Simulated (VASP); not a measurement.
# Si32N (a cell with a defect) in VASP: a series of runs

Si32N (a cell with a defect) is run at these levels: PBE; tasks: single point.

All numbers are computed with VASP 6.6.1; they aren't measurements. Logs are shortened: lines on timing, memory, paths and dates and some standing lists are left out, and cuts for length are marked.

### Step 1. The cell of the first run

The cell holds a defect, 33 atoms: a = 9.474 Å, b = 9.474 Å, c = 9.474 Å, α = 109.47°, β = 109.47°, γ = 109.47°.

### Step 2. Single point, PBE

Input file INCAR:

```
ALGO = Normal
EDIFF = 1E-6
ENCUT = 520
GGA = PE
GGA_COMPAT = F
ISIF = 2
ISMEAR = -1
LASPH = T
LCHARG = T
LELF = T
LREAL = Auto
LVHAR = T
LWAVE = F
NBANDS = 88
NELECT = 134.0
NELM = 120
PREC = Accurate
SIGMA = 0.01
```

Input file KPOINTS:

```
k-points
0
Gamma
  1 1 1
```

Input file POSCAR:

```
Si32N
1.0
   -5.4697269700      5.4697269700      5.4697269700
    5.4697269700     -5.4697269700      5.4697269700
    5.4697269700      5.4697269700     -5.4697269700
Si N
32 1
Direct
   -0.0117089950      0.0067762700      0.2510025497
   -0.0058286705      0.2375555192     -0.0196231628
    0.0162425423      0.5249191781      0.7595094793
   -0.0020394478      0.7756078196      0.4979618220
    0.2426711872     -0.0080612674      0.0056210775
    0.2380285512      0.2561173670      0.7517510297
    0.2566767778      0.4911851247      0.4989925156
    0.2232114757      0.7296665012      0.2399089346
    0.4855663355     -0.0084741559      0.7622138919
    0.4951802746      0.2067791942      0.4988266444
    0.4930934594      0.4840064392      0.2510108081
    0.5113462534      0.7545012686      0.0150283749
    0.6855537378     -0.0296864043      0.4977737518
    0.7588810128      0.2657683196      0.2446074098
    0.7356518476      0.4853304492     -0.0067973127
    0.7436428946      0.7341017120      0.7519074604
   -0.0385023821      0.0515730661      0.5013531800
    0.0028071604      0.2552866317      0.2389042876
   -0.0199863782      0.4843368544     -0.0201376566
   -0.0038163497      0.7586995421      0.7459391779
    0.2275158987     -0.0170070624      0.2481070575
    0.2486125562      0.2378578897     -0.0039282134
    0.2612258927      0.5135051538      0.7577738152
    0.2467542314      0.7424869114      0.5014353537
    0.5021207570      0.0054971835      0.0226016730
    0.4783118049      0.2342778579      0.7500401782
    0.5052540183      0.4714778832      0.5013527017
    0.4701714202      0.7202021808      0.2401372785
    0.7285189283     -0.0223434767      0.7557537074
    0.8476381831      0.2627853318      0.5031360892
    0.7485551017      0.5099571059      0.2520591795
    0.7545653280      0.7435117190      0.0075249433
    0.6540381891      0.1459891731      0.5005896410
```

Potentials or basis: VASP PAW PBE potentials, release 64 (Si, N).

On the command line:

```sh
$ cat potpaw_PBE.64/Si/POTCAR potpaw_PBE.64/N/POTCAR > POTCAR
$ mpirun -np 1 vasp_gam > vasp.out
```

OUTCAR:

```text
EDIFF = 1E-6
   ENCUT = 520
   GGA = PE
   ISIF = 2
   ISMEAR = -1
   LASPH = T
   LREAL = Auto
   NELECT = 134.0
   NELM = 120
   PREC = Accurate

 ion  position               nearest neighbor table
   1  0.988  0.007  0.251-  32 2.35  18 2.36  21 2.36  17 2.38
   2  0.994  0.238  0.980-  22 2.36  18 2.37  19 2.39  29 2.39
   3  0.016  0.525  0.760-  30 2.32  20 2.33  19 2.36  23 2.36
   4  0.998  0.776  0.498-  31 2.41  20 2.41  24 2.47  17 2.74
   5  0.243  0.992  0.006-  20 2.34  22 2.34  25 2.37  21 2.38
   6  0.238  0.256  0.752-  22 2.35  23 2.35  26 2.36  17 2.38
   7  0.257  0.491  0.499-  23 2.37  18 2.38  24 2.41  27 2.42
   8  0.223  0.730  0.240-  21 2.36  19 2.37  24 2.37  28 2.37
   9  0.486  0.992  0.762-  26 2.36  29 2.37  24 2.37  25 2.37
  10  0.495  0.207  0.499-  33 1.78  21 2.37  26 2.37  27 2.47
  11  0.493  0.484  0.251-  31 2.35  28 2.35  22 2.36  27 2.38
  12  0.511  0.755  0.015-  32 2.36  23 2.37  25 2.39  28 2.40
  13  0.686  0.970  0.498-  33 1.78  28 2.31  29 2.31  17 2.45  30 2.66
  14  0.759  0.266  0.245-  30 2.32  31 2.33  25 2.36  18 2.36
  15  0.736  0.485  0.993-  31 2.34  32 2.35  19 2.36  26 2.38
  16  0.744  0.734  0.752-  20 2.35  29 2.35  32 2.36  27 2.38
  17  0.961  0.052  0.501-   6 2.38   1 2.38  13 2.45  30 2.57   4 2.74
  18  0.003  0.255  0.239-   1 2.36  14 2.36   2 2.37   7 2.38
  19  0.980  0.484  0.980-   3 2.36  15 2.36   8 2.37   2 2.39
  20  0.996  0.759  0.746-   3 2.33   5 2.34  16 2.35   4 2.41
  21  0.228  0.983  0.248-   1 2.36   8 2.36  10 2.37   5 2.38
  22  0.249  0.238  0.996-   5 2.34   6 2.35  11 2.36   2 2.36
  23  0.261  0.514  0.758-   6 2.35   3 2.36  12 2.37   7 2.37
  24  0.247  0.742  0.501-   8 2.37   9 2.37   7 2.41   4 2.47
  25  0.502  0.005  0.023-  14 2.36   5 2.37   9 2.37  12 2.39
  26  0.478  0.234  0.750-   6 2.36   9 2.36  10 2.37  15 2.38
  27  0.505  0.471  0.501-  11 2.38  16 2.38   7 2.42  10 2.47
  28  0.470  0.720  0.240-  13 2.31  11 2.35   8 2.37  12 2.40
  29  0.729  0.978  0.756-  13 2.31  16 2.35   9 2.37   2 2.39
  30  0.848  0.263  0.503-  33 1.79   3 2.32  14 2.32  17 2.57  13 2.66
  31  0.749  0.510  0.252-  14 2.33  15 2.34  11 2.35   4 2.41
  32  0.755  0.744  0.008-  15 2.35   1 2.35  16 2.36  12 2.36
  33  0.654  0.146  0.501-  10 1.78  13 1.78  30 1.79

  LATTYP: Found a body centered cubic cell.
 ALAT       =    10.9394539400

  Lattice vectors:

 A1 = (  -5.4697269700,   5.4697269700,   5.4697269700)
 A2 = (   5.4697269700,  -5.4697269700,   5.4697269700)
 A3 = (   5.4697269700,   5.4697269700,  -5.4697269700)

Analysis of symmetry for initial positions (statically):
=====================================================================
 Subroutine PRICEL returns:
 Original cell was already a primitive cell.

 Routine SETGRP: Setting up the symmetry group for a
 body centered cubic supercell.

 Subroutine GETGRP returns: Found  1 space group operations
 (whereof  1 operations were pure point group operations)
 out of a pool of 48 trial point group operations.

The static configuration has the point symmetry C_1 .

Analysis of symmetry for dynamics (positions and initial velocities):
=====================================================================
 Subroutine PRICEL returns:
 Original cell was already a primitive cell.

 Routine SETGRP: Setting up the symmetry group for a
 body centered cubic supercell.

 Subroutine GETGRP returns: Found  1 space group operations
 (whereof  1 operations were pure point group operations)
 out of a pool of 48 trial point group operations.

The dynamic configuration has the point symmetry C_1 .

 Subroutine INISYM returns: Found  1 space group operations
 (whereof  1 operations are pure point group operations),
 and found     1 'primitive' translations

----------------------------------------------------------------------------------------

                                     Primitive cell

  volume of cell :     654.5713

  direct lattice vectors                    reciprocal lattice vectors
    -5.469726970  5.469726970  5.469726970     0.000000000  0.091412241  0.091412241
     5.469726970 -5.469726970  5.469726970     0.091412241  0.000000000  0.091412241
     5.469726970  5.469726970 -5.469726970     0.091412241  0.091412241  0.000000000

  length of vectors
     9.473845016  9.473845016  9.473845016     0.129276431  0.129276431  0.129276431

  position of ions in fractional coordinates (direct lattice)
     0.988291005  0.006776270  0.251002550
     0.994171329  0.237555519  0.980376837
     0.016242542  0.524919178  0.759509479
     0.997960552  0.775607820  0.497961822
     0.242671187  0.991938733  0.005621078
     0.238028551  0.256117367  0.751751030
[... 25 lines left out ...]
     0.754565328  0.743511719  0.007524943
     0.654038189  0.145989173  0.500589641

  ion indices of the primitive-cell ions
   primitive index   ion index
                 1           1
                 2           2
                 3           3
                 4           4
                 5           5
                 6           6
[... 25 lines left out ...]
                32          32
                33          33

----------------------------------------------------------------------------------------

 KPOINTS: k-points

Automatic generation of k-mesh.
 Grid dimensions read from file:
 generate k-points for:    1    1    1

 Generating k-lattice:

  Cartesian coordinates                     Fractional coordinates (reciprocal lattice)
     0.000000000  0.091412241  0.091412241     1.000000000  0.000000000  0.000000000
     0.091412241  0.000000000  0.091412241     0.000000000  1.000000000  0.000000000
     0.091412241  0.091412241  0.000000000     0.000000000  0.000000000  1.000000000

  Length of vectors
     0.129276431  0.129276431  0.129276431

  Shift w.r.t. Gamma in fractional coordinates (k-lattice)
     0.000000000  0.000000000  0.000000000

 Subroutine IBZKPT returns following result:
 ===========================================

 Found      1 irreducible k-points:

 Following reciprocal coordinates:
            Coordinates               Weight
  0.000000  0.000000  0.000000      1.000000
   k-points           NKPTS =      1   k-points in BZ     NKDIM =      1   number of bands    NBANDS=     88
   number of dos      NEDOS =    301   number of ions     NIONS =     33
   total plane-waves  NPLWV = 343000
   dimension x,y,z NGX =    70 NGY =   70 NGZ =   70
   dimension x,y,z NGXF=   140 NGYF=  140 NGZF=  140
   ions per type =              32   1
   NGX,Y,Z   is equivalent  to a cutoff of  12.28, 12.28, 12.28 a.u.
   NGXF,Y,Z  is equivalent  to a cutoff of  24.57, 24.57, 24.57 a.u.
 SYSTEM =  unknown system
   PREC   = accura    normal or accurate (medium, high low for compatibility)
   ISTART =      0    job   : 0-new  1-cont  2-samecut
   ICHARG =      2    charge: 1-file 2-atom 10-const
   ISPIN  =      1    spin polarized calculation?
   LNONCOLLINEAR =      F non collinear calculations
   LSORBIT =      F    spin-orbit coupling
   LASPH  =      T    aspherical Exc in radial PAW
   ENCUT  =  520.0 eV  38.22 Ry    6.18 a.u.  17.62 17.62 17.62*2*pi/ulx,y,z
   NELM   =    120;   NELMIN=  2; NELMDL= -5     # of ELM steps
   EDIFF  = 0.1E-05   stopping-criterion for ELM
   LREAL  =      T    real-space projection
   EDIFFG = 0.1E-04   stopping-criterion for IOM
   NSW    =      0    number of steps for IOM
   IBRION =     -1    ionic relax: 0-MD 1-quasi-New 2-CG
   NFREE  =      0    steps in history (QN), initial steepest desc. (CG)
   ISIF   =      2    stress and relaxation
   ISYM   =      2    0-nonsym 1-usesym 2-fastsym
   POTIM  = 0.5000    time-step for ionic-motion
   TEBEG  =    0.0;   TEEND  =   0.0 temperature during run
   PSTRESS=    0.0 pullay stress
   NELECT =     134.0000    total number of electrons
   NUPDOWN=      -1.0000    fix difference up-down
   EMIN   =  10.00;   EMAX   =-10.00  energy-range for DOS
   EFERMI =   0.00;   METHOD = LEGACY
   ISMEAR =    -1;   SIGMA  =   0.01  broadening in eV -4-tet -1-fermi 0-gaus
   EFERMI_NEDOS =   21; number of points for ismear=-14 and -15
   IALGO  =     38    algorithm
   IMIX   =      4    mixing-type and parameters
     AMIX     =   0.40;   BMIX     =  1.00
     AMIX_MAG =   1.60;   BMIX_MAG =  1.00
  volume/ion in A,a.u.               =      19.84       133.86
  Fermi-wavevector in a.u.,A,eV,Ry     =   0.964845  1.823292 12.666010  0.930925
  Thomas-Fermi vector in A             =   2.094511
   LORBIT       =      0    0 simple, 1 ext, 2 COOP (PROOUT), +10 PAW based schemes
   GGA     = PE    functional components
   LHFCALC =     F    Hartree Fock is set to
   AEXX    =    0.0000 exact exchange contribution
   IVDW    =     0    specifies the selected vdW correction
   LEPSILON=     F    determine dielectric tensor
   LRPA    =     F    only Hartree local field effects (RPA)
 non-spin polarized calculation
  energy-cutoff  :      520.00
  volume of cell :      654.57
 maximum number of plane-waves:      8775
 NGX is ok and might be reduce to    70

 number of electron     134.0000002 magnetization

 Free energy of the ion-electron system (eV)
  ---------------------------------------------------
  ext. energy  EPLUGINS =         0.00000000
  ---------------------------------------------------
  free energy    TOTEN  =      -171.68649614 eV

  energy without entropy =     -171.68649612  energy(sigma->0) =     -171.68649613

 E-fermi :   6.0851     XC(G=0):  -9.4263

 val. band max:        5.9087286955   @ k =   0.0000   0.0000   0.0000
 cond. band min:       6.2615899843   @ k =   0.0000   0.0000   0.0000
 fundamental gap:      0.3528612889
 Fermi energy:         6.0851493500

 k-point     1 :       0.0000    0.0000    0.0000
  band No.  band energies     occupation
      1     -10.6432      2.00000
      2      -6.0062      2.00000
      3      -4.7190      2.00000
      4      -4.4236      2.00000
      5      -4.2286      2.00000
      6      -4.1885      2.00000
[... 71 lines left out ...]
     78       8.0065      0.00000
     79       8.0985      0.00000
 [bands above 79 left out]

------------------------ aborting loop because EDIFF is reached ----------------------------------------

  FORCE on cell =-STRESS in cart. coord.  units (eV):
  Direction    XX          YY          ZZ          XY          YZ          ZX
  --------------------------------------------------------------------------------------
  -------------------------------------------------------------------------------------
  Total        7.0025895      6.6667105     17.4520757      4.4797775     -0.7783016      1.3469594
  in kB       17.1400589     16.3179367     42.7169990     10.9650367     -1.9050288      3.2969181
  external PRESSURE =      25.3916649 kB  Pullay stress =       0.0000000 kB

 VOLUME and BASIS-vectors are now :
 -----------------------------------------------------------------------------
  energy-cutoff  :      520.00
  volume of cell :      654.57
      direct lattice vectors                 reciprocal lattice vectors
    -5.469726970  5.469726970  5.469726970     0.000000000  0.091412241  0.091412241
     5.469726970 -5.469726970  5.469726970     0.091412241  0.000000000  0.091412241
     5.469726970  5.469726970 -5.469726970     0.091412241  0.091412241  0.000000000

 POSITION                                       TOTAL-FORCE (eV/Angst)
 -----------------------------------------------------------------------------------
     -3.99570      6.74153      4.06983        -0.003340     -0.004751     -0.001489
      1.22391      9.50088      1.37482         0.002408      0.005243      0.001107
      6.93663      1.37199     -1.19430        -0.008201     -0.006298     -0.001919
      1.50751      3.93992      6.97722        -0.002236      0.011494     -0.009291
      4.12903     -4.06754      6.72223         0.004062      0.003270     -0.000267
      4.21081      4.01293     -1.40903         0.000438     -0.003272     -0.001960
[... 25 lines left out ...]
     -0.01930      0.10162      8.15291        -0.006861     -0.000531     -0.001726
     -0.04080      5.51698      1.63784         0.008254     -0.004265     -0.008450
 -----------------------------------------------------------------------------------
    total drift:                                0.009436     -0.002950     -0.003283

  FREE ENERGIE OF THE ION-ELECTRON SYSTEM (eV)
  ---------------------------------------------------
  free  energy   TOTEN  =      -171.6864961405 eV

  energy  without entropy=     -171.6864961243  energy(sigma->0) =     -171.68649613
```

Wall time 3.8 min (1 thread of Intel Xeon (Emerald Rapids), shared host); peak memory 0.63 GiB.

What came out:

| Property | Result |
| --- | --- |
| Free energy | -171.6865 eV |
| Largest force | 0.015 eV/Å |

Forces in eV/Å, atoms in the order of the input:
```
Si  -0.003 -0.005 -0.001
Si   0.002  0.005  0.001
Si  -0.008 -0.006 -0.002
Si  -0.002  0.011 -0.009
Si   0.004  0.003  0.000
Si   0.000 -0.003 -0.002
Si   0.003  0.001 -0.001
Si  -0.003  0.002  0.005
Si  -0.003 -0.001  0.001
Si  -0.005  0.005 -0.003
Si  -0.001 -0.004 -0.005
Si   0.003  0.004  0.005
Si   0.004  0.011 -0.004
Si  -0.001 -0.003  0.002
Si   0.000  0.001  0.002
Si  -0.003 -0.002 -0.001
Si  -0.002 -0.002  0.003
Si   0.005  0.002 -0.001
Si   0.001 -0.002  0.003
Si  -0.002  0.002 -0.001
Si   0.005 -0.002  0.002
Si  -0.004 -0.002 -0.003
Si   0.006 -0.002 -0.001
Si  -0.002 -0.007 -0.003
Si  -0.002 -0.008  0.005
Si   0.002 -0.001  0.004
Si  -0.001 -0.003  0.005
Si   0.004  0.007  0.001
Si   0.003  0.001  0.002
Si  -0.005 -0.002  0.009
Si   0.002  0.004 -0.001
Si  -0.007 -0.001 -0.002
N    0.008 -0.004 -0.008
```

Caveat: the k points lie up to 0.81 Å⁻¹ apart, too coarse for converged energies, forces and pressures; the cell carries a net charge on a neutralising background, which shifts energy and pressure; the cell is charged against a uniform background, so pressure and absolute levels hang on convention.

(Continued in part 2 of 2.)
